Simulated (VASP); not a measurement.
A run of VASP 6.6.1 is set up as follows.

The input INCAR:

```
  PREC = Accurate
  ENCUT = 600
  EDIFF = 1E-6
  ISMEAR = 0
  SIGMA = 0.1
  LREAL = False
  LASPH = True
  NELM = 200
  ALGO = Normal
  ISIF = 2
  LWAVE = False
  LCHARG = True
  GGA = PE
  LELF = True
  LVHAR = True
  NBANDS = 28
  GGA_COMPAT = False
  LMAXMIX = 6
```

Contents of KPOINTS:

```
Automatic mesh
0
Gamma
  12 12 4
```

Contents of POSCAR:

```
Dy3Be2Se
1.0
    3.4925494811      0.0000000000      0.0000000000
    0.0000000000      3.4925494811      0.0000000000
    0.0000000000      0.0000000000     10.1251608144
Dy Be Se
3 2 1
Direct
    0.5000000000      0.5000000000      0.1769781846
    0.5000000000      0.5000000000      0.5000000000
    0.5000000000      0.5000000000      0.8230218154
    0.0000000000      0.0000000000      0.3540014978
    0.0000000000      0.0000000000      0.6459985022
    0.0000000000      0.0000000000      0.0000000000
```

Potentials or basis: VASP PAW PBE potentials, release 64 (Dy_3, Be, Se), 4f in core.

Run with:

```console
$ cat potpaw_PBE.64/Dy_3/POTCAR potpaw_PBE.64/Be/POTCAR potpaw_PBE.64/Se/POTCAR > POTCAR
$ mpirun -np 1 vasp_std > vasp.out
```

(1) Predict the largest force.

(2) What does it give for the band gap on the k mesh?

(3) Predict the pressure.

Answers

(1) 0.028 eV/Å.

(2) zero (an odd number of electrons rules out a gap without spin polarisation).

(3) 0.4 GPa.

Caveat: spin-orbit coupling is left out, which moves the levels of the heavy elements; the 4f electrons are frozen in the core, so they carry no moment and show no levels; the run has no spin polarisation.

Cost: the PBE single point behind this (6 atoms in its input) needed 2.9 min (wall time) on one MPI rank of AMD EPYC 9R45 (Zen 5). The host was shared with other jobs, which can slow a run.
